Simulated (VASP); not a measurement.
# FeCu (Cmmm) in VASP: notebook

Runs on FeCu. Level: PBEsol. Tasks: single point.

All numbers are computed with VASP 6.6.1; they aren't measurements. Logs are shortened: lines on timing, memory, paths and dates and some standing lists are left out, and cuts for length are marked.

## (1) The cell of the first run

Symmetry: Cmmm, No. 65, orthorhombic system. Conventional cell: a = 2.927 Å, b = 4.045 Å, c = 4.210 Å, α = 90.00°, β = 90.00°, γ = 90.00°. Within 3.3 Å of Fe (site symmetry mmm) lie 6 Fe at 2.50 to 2.93 Å and 8 Cu at 2.56 to 2.92 Å. Within 3.3 Å of Cu (site symmetry mmm) lie 6 Cu at 2.50 to 2.93 Å and 8 Fe at 2.56 to 2.92 Å.

## (2) Single point, PBEsol, collinear spin, ferromagnetic start

Contents of INCAR:

```
SYSTEM = FeCu
PREC = Accurate ; ENCUT = 520
EDIFF = 1E-7 ; ISMEAR = 0
SIGMA = 0.1 ; LREAL = .FALSE.
LASPH = .TRUE. ; NELM = 150
ALGO = Normal ; ISIF = 2
LWAVE = .FALSE. ; LCHARG = .FALSE.
ISPIN = 2 ; MAGMOM = 3.5 0
LORBIT = 11 ; LMAXMIX = 4
GGA = PS ; NBANDS = 20
```

Contents of KPOINTS:

```
regular mesh
0
G
  12 12 7
  0 0 0
```

Contents of POSCAR:

```
FeCu
1.0
    1.4633997227     -2.0226647424      0.0000000000
    1.4633997227      2.0226647424      0.0000000000
    0.0000000000      0.0000000000      4.2104314146
Fe Cu
1 1
Direct
    0.0000000000      0.0000000000      0.0000000000
    0.5000000000      0.5000000000      0.5000000000
```

Potentials or basis: VASP PAW PBE potentials, release 64 (Fe, Cu).

Launch:

```bash
$ cat potpaw_PBE.64/Fe/POTCAR potpaw_PBE.64/Cu/POTCAR > POTCAR
$ mpirun -np 1 vasp_std > vasp.out
```

OUTCAR:

```text
SYSTEM = FeCu
   PREC = Accurate
   ENCUT = 520
   EDIFF = 1E-7
   ISMEAR = 0
   LREAL = .FALSE.
   LASPH = .TRUE.
   NELM = 150
   ISIF = 2
   ISPIN = 2
   LORBIT = 11
   GGA = PS

 ion  position               nearest neighbor table
   1  0.000  0.000  0.000-   2 2.56   2 2.56   2 2.56   2 2.56   2 2.92   2 2.92   2 2.92   2 2.92

   2  0.500  0.500  0.500-   1 2.56   1 2.56   1 2.56   1 2.56   1 2.92   1 2.92   1 2.92   1 2.92

  LATTYP: Found a base centered orthorhombic cell.
 ALAT       =     2.9267994454
 B/A-ratio  =     1.3821683242
 C/A-ratio  =     1.4385787250

  Lattice vectors:

 A1 = (   1.4633997227,  -2.0226647424,   0.0000000000)
 A2 = (   1.4633997227,   2.0226647424,   0.0000000000)
 A3 = (   0.0000000000,   0.0000000000,   4.2104314146)

Analysis of symmetry for initial positions (statically):
=====================================================================
 Subroutine PRICEL returns:
 Original cell was already a primitive cell.

 Routine SETGRP: Setting up the symmetry group for a
 base centered orthorhombic supercell.

 Subroutine GETGRP returns: Found  8 space group operations
 (whereof  8 operations were pure point group operations)
 out of a pool of  8 trial point group operations.

The static configuration has the point symmetry D_2h.

Analysis of symmetry for dynamics (positions and initial velocities):
=====================================================================
 Subroutine PRICEL returns:
 Original cell was already a primitive cell.

 Routine SETGRP: Setting up the symmetry group for a
 base centered orthorhombic supercell.

 Subroutine GETGRP returns: Found  8 space group operations
 (whereof  8 operations were pure point group operations)
 out of a pool of  8 trial point group operations.

The dynamic configuration has the point symmetry D_2h.

Analysis of structural, dynamic, and magnetic symmetry:
=====================================================================
 Subroutine PRICEL returns:
 Original cell was already a primitive cell.

 Routine SETGRP: Setting up the symmetry group for a
 base centered orthorhombic supercell.

 Subroutine GETGRP returns: Found  8 space group operations
 (whereof  8 operations were pure point group operations)
 out of a pool of  8 trial point group operations.

The overall configuration has the point symmetry D_2h.

 Subroutine INISYM returns: Found  8 space group operations
 (whereof  8 operations are pure point group operations),
[... 116 lines left out ...]
     AMIX_MAG =   1.60;   BMIX_MAG =  1.00
  volume/ion in A,a.u.               =      12.46        84.10
  Fermi-wavevector in a.u.,A,eV,Ry     =   1.495472  2.826032 30.428555  2.236436
  Thomas-Fermi vector in A             =   2.607612
   LORBIT       =     11    0 simple, 1 ext, 2 COOP (PROOUT), +10 PAW based schemes
   GGA     = PS    functional components
   LHFCALC =     F    Hartree Fock is set to
   AEXX    =    0.0000 exact exchange contribution
   IVDW    =     0    specifies the selected vdW correction
   LEPSILON=     F    determine dielectric tensor
   LRPA    =     F    only Hartree local field effects (RPA)
 spin polarized calculation
 Gauss-broadening in eV      SIGMA  =   0.10
  energy-cutoff  :      520.00
  volume of cell :       24.93
 maximum number of plane-waves:       693
   NGX =  9   NGY =  9   NGZ = 15

 number of electron      19.0000005 magnetization       2.6781304

 Free energy of the ion-electron system (eV)
  ---------------------------------------------------
  ext. energy  EPLUGINS =         0.00000000
  ---------------------------------------------------
  free energy    TOTEN  =       -12.75540826 eV

  energy without entropy =      -12.74551201  energy(sigma->0) =      -12.75046013

 E-fermi :   6.0103     XC(G=0): -12.6777

 val. band max:        6.0064702774   @ k =  -0.2500   0.1667   0.1429
 cond. band min:       6.0186207319   @ k =   0.5000   0.4167   0.4286
 fundamental gap:      0.0121504544
 Fermi energy:         6.0102855210

 spin component 1

 k-point     1 :       0.0000    0.0000    0.0000
  band No.  band energies     occupation
      1      -2.7595      1.00000
      2       1.0250      1.00000
      3       2.2439      1.00000
      4       3.0036      1.00000
      5       3.0436      1.00000
      6       3.1557      1.00000
[... 541 lines left out ...]
     19      27.0022      0.00000
     20      28.9963      0.00000

 [... further k-points ...]

 spin component 2

 k-point     1 :       0.0000    0.0000    0.0000
  band No.  band energies     occupation
      1      -2.6442      1.00000
      2       1.5386      1.00000
      3       2.4310      1.00000
      4       3.4836      1.00000
      5       3.6713      1.00000
      6       3.9169      1.00000
[... 541 lines left out ...]
     19      27.2582      0.00000
     20      29.3711      0.00000

 [... further k-points ...]

------------------------ aborting loop because EDIFF is reached ----------------------------------------

  FORCE on cell =-STRESS in cart. coord.  units (eV):
  Direction    XX          YY          ZZ          XY          YZ          ZX
  --------------------------------------------------------------------------------------
  -------------------------------------------------------------------------------------
  Total       -2.0543602     -2.1404852     -1.9386170      0.0000000      0.0000000      0.0000000
  in kB     -132.0516142   -137.5876139   -124.6117924      0.0000000      0.0000000      0.0000000
  external PRESSURE =    -131.4170068 kB  Pullay stress =       0.0000000 kB

 VOLUME and BASIS-vectors are now :
 -----------------------------------------------------------------------------
  energy-cutoff  :      520.00
  volume of cell :       24.93
      direct lattice vectors                 reciprocal lattice vectors
     1.463399723 -2.022664742  0.000000000     0.341670148 -0.247198653  0.000000000
     1.463399723  2.022664742  0.000000000     0.341670148  0.247198653  0.000000000
     0.000000000  0.000000000  4.210431415     0.000000000  0.000000000  0.237505353

 POSITION                                       TOTAL-FORCE (eV/Angst)
 -----------------------------------------------------------------------------------
      0.00000      0.00000      0.00000        -0.000000     -0.000000      0.000000
      1.46340      0.00000      2.10522         0.000000      0.000000      0.000000
 -----------------------------------------------------------------------------------
    total drift:                                0.000000      0.000000      0.000000

  FREE ENERGIE OF THE ION-ELECTRON SYSTEM (eV)
  ---------------------------------------------------
  free  energy   TOTEN  =       -12.7554082582 eV

  energy  without entropy=      -12.7455120116  energy(sigma->0) =      -12.75046013

 total charge

# of ion       s       p       d       tot
------------------------------------------
    1        0.439   0.427   6.169   7.035
    2        0.456   0.405   9.129   9.989
--------------------------------------------------
tot          0.895   0.831  15.298  17.024

 magnetization (x)

# of ion       s       p       d       tot
------------------------------------------
    1        0.002  -0.009   2.640   2.632
    2       -0.016  -0.043   0.117   0.058
--------------------------------------------------
tot         -0.014  -0.052   2.757   2.690
```

OSZICAR:

```text
N       E                     dE             d eps       ncg     rms          rms(c)
DAV:   1     0.100143065014E+03    0.10014E+03   -0.85857E+03 15216   0.141E+03
DAV:   2    -0.904256076986E+01   -0.10919E+03   -0.99183E+02 13872   0.235E+02
DAV:   3    -0.149678498048E+02   -0.59253E+01   -0.55468E+01 15472   0.675E+01
DAV:   4    -0.150349803117E+02   -0.67131E-01   -0.67073E-01 15628   0.730E+00
DAV:   5    -0.150360461430E+02   -0.10658E-02   -0.10658E-02 15688   0.922E-01    0.141E+01
DAV:   6    -0.137263564809E+02    0.13097E+01   -0.12437E+01 15440   0.110E+02    0.791E+00
DAV:   7    -0.129834479488E+02    0.74291E+00   -0.32880E+00 18016   0.613E+01    0.558E+00
DAV:   8    -0.127808968108E+02    0.20255E+00   -0.72922E-01 19868   0.317E+01    0.255E+00
DAV:   9    -0.127623869746E+02    0.18510E-01   -0.59096E-02 22120   0.615E+00    0.126E+00
DAV:  10    -0.127563570898E+02    0.60299E-02   -0.62528E-03 23200   0.135E+00    0.417E-01
DAV:  11    -0.127554480414E+02    0.90905E-03   -0.38410E-03 18172   0.236E+00    0.742E-02
DAV:  12    -0.127554043644E+02    0.43677E-04   -0.27010E-04 21172   0.415E-01    0.233E-02
DAV:  13    -0.127554075450E+02   -0.31806E-05   -0.12242E-05 20708   0.548E-02    0.972E-03
DAV:  14    -0.127554081771E+02   -0.63212E-06   -0.86173E-07 19432   0.289E-02    0.621E-03
DAV:  15    -0.127554082582E+02   -0.81064E-07   -0.28777E-07 15700   0.141E-02
   1 F= -.12755408E+02 E0= -.12750460E+02  d E =-.989625E-02  mag=     2.6782
```

Wall time 88 s (1 thread of AMD EPYC 9R45 (Zen 5), shared host); peak memory 0.22 GiB.

What came out:

| Property | Result |
| --- | --- |
| Free energy | -12.7554 eV |
| Pressure | -13.1 GPa |
| Net moment | 2.68 μB per cell |
| Site moments | Fe +2.63; Cu +0.06 μB |
| Valence electrons inside the program's atomic spheres | Fe 7.04; Cu 9.99 |

Stress tensor (GPa, compression positive):
```
-13.21   0.00   0.00
  0.00 -13.76   0.00
  0.00   0.00 -12.46
```

Caveat: the cell stands under tension; the PAW data sets were made with another functional, which shifts forces and pressure a little.

## (3) Single point, PBEsol, collinear spin, ferromagnetic start

This run uses another cell than the first one, of 12.78 Å³/atom.

Contents of INCAR:

```
SYSTEM = FeCu
ALGO = Normal
EDIFF = 1E-6
ENCUT = 520
GGA = PS
ISIF = 2
ISMEAR = 0
ISPIN = 2
LASPH = .TRUE.
LCHARG = .FALSE.
LMAXMIX = 4
LORBIT = 11
LREAL = .FALSE.
LWAVE = .FALSE.
MAGMOM = 3.5 0
NBANDS = 20
NELM = 150
PREC = Accurate
SIGMA = 0.1
```

Contents of KPOINTS:

```
k-points
0
G
  12 12 7
  0 0 0
```

Contents of POSCAR:

```
FeCu
1.0
    1.4756463149     -2.0395915941      0.0000000000
    1.4756463149      2.0395915941      0.0000000000
    0.0000000000      0.0000000000      4.2456667885
Fe Cu
1 1
Direct
    0.0000000000      0.0000000000      0.0000000000
    0.5000000000      0.5000000000      0.5000000000
```

Potentials or basis: VASP PAW PBE potentials, release 64 (Fe, Cu).

Launch:

```bash
$ cat potpaw_PBE.64/Fe/POTCAR potpaw_PBE.64/Cu/POTCAR > POTCAR
$ mpirun -np 1 vasp_std > vasp.out
```

It took 80 s on 1 thread of AMD EPYC 9R45 (Zen 5), shared host; peak memory 0.22 GiB.

The run converged. Its results:

```yaml
Free_energy: -12.6989 eV
Pressure: -15.6 GPa
Net_moment: 2.72 μB per cell
Site_moments: Fe +2.67; Cu +0.06 μB
Valence_electrons_inside_the_program's_atomic_spheres: Fe 6.99; Cu 9.96
```

Stress tensor (GPa, compression positive):
```
-15.76   0.00   0.00
  0.00 -16.26   0.00
  0.00   0.00 -14.64
```

Levels at points of the mesh, in eV from the Fermi level:
Spin up:
```
           k point  band 9  band 10  band 11  band 12  band 13  band 14
(0.00, 0.00, 0.00)   -1.45    -1.42    -1.09    -0.57     4.40    17.05
(0.50, 0.00, 0.00)   -1.62    -1.15     0.29     1.30     8.50     8.52
(0.50, 0.50, 0.00)   -1.18    -0.15     0.08     5.18     8.04     8.17
```
Spin down:
| k point | band 6 | band 7 | band 8 | band 9 | band 10 | band 11 |
| --- | --- | --- | --- | --- | --- | --- |
| (0.00, 0.00, 0.00) | -2.06 | -1.33 | -0.89 | -0.45 | 1.36 | 1.42 |
| (0.50, 0.00, 0.00) | -1.98 | -1.59 | -1.21 | 0.43 | 1.29 | 1.70 |
| (0.50, 0.50, 0.00) | -0.94 | 0.06 | 0.14 | 0.77 | 0.88 | 2.33 |

Caveat: the cell stands under tension; the PAW data sets were made with another functional, which shifts forces and pressure a little.
